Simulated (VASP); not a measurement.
Write the native input for VASP 6.6.1 that does the following.

```
Task                   : single point
Functional             : PBE
Potentials or basis    : VASP PAW PBE potentials, release 64 (N, B, As_d)
Cutoff                 : 700 eV
k mesh                 : 8 × 8 × 6
Occupations            : fermi-dirac, width 0.02 eV
Spin                   : no spin polarisation
Dipole correction      : no
Further INCAR settings : ALGO = Normal; EDIFF = 1e-06; NBANDS = 21
```

The structure of B2AsN lies in POSCAR:

```
B2AsN
1.0
    2.9886495489     -0.0406456339      0.0000000000
   -0.0406456339      2.9886495489      0.0000000000
    0.0000000000      0.0000000000      4.2744726806
N B As
1 2 1
Direct
    0.0000000000      0.0000000000      0.0000000000
    0.0000000000      0.5000000000      0.8014307153
    0.5000000000      0.0000000000      0.1985692847
    0.5000000000      0.5000000000      0.5000000000
```

This cell differs from its parent crystal: shear xy strain -2.7%.

One way to write it, as run:

INCAR

```
SYSTEM = B2AsN
PREC = Accurate
ENCUT = 700
EDIFF = 1E-6
ISMEAR = -1
SIGMA = 0.02
LREAL = .FALSE.
LASPH = .TRUE.
NELM = 120
ALGO = Normal
ISIF = 2
LWAVE = .FALSE.
LCHARG = .FALSE.
GGA = PE
NBANDS = 21
GGA_COMPAT = .FALSE.
```

KPOINTS

```
Automatic mesh
0
G
  8 8 6
  0 0 0
```

Potentials or basis: VASP PAW PBE potentials, release 64 (N, B, As_d).

Launch:

```console
$ cat potpaw_PBE.64/N/POTCAR potpaw_PBE.64/B/POTCAR potpaw_PBE.64/As_d/POTCAR > POTCAR
$ mpirun -np 1 vasp_std > vasp.out
```

It gave:

```yaml
Pressure: 2.3 GPa
Largest_force: 0.247 eV/Å
Band_gap_on_the_k_mesh: 0.14 eV
```

Caveat: the cell differs from its parent crystal (shear xy strain -2.7%); semilocal functionals underestimate gaps, and a narrow one can read as zero.

Run time: 3.1 min on 1 thread of AMD EPYC 7571 (shared host), peak memory 0.22 GiB.
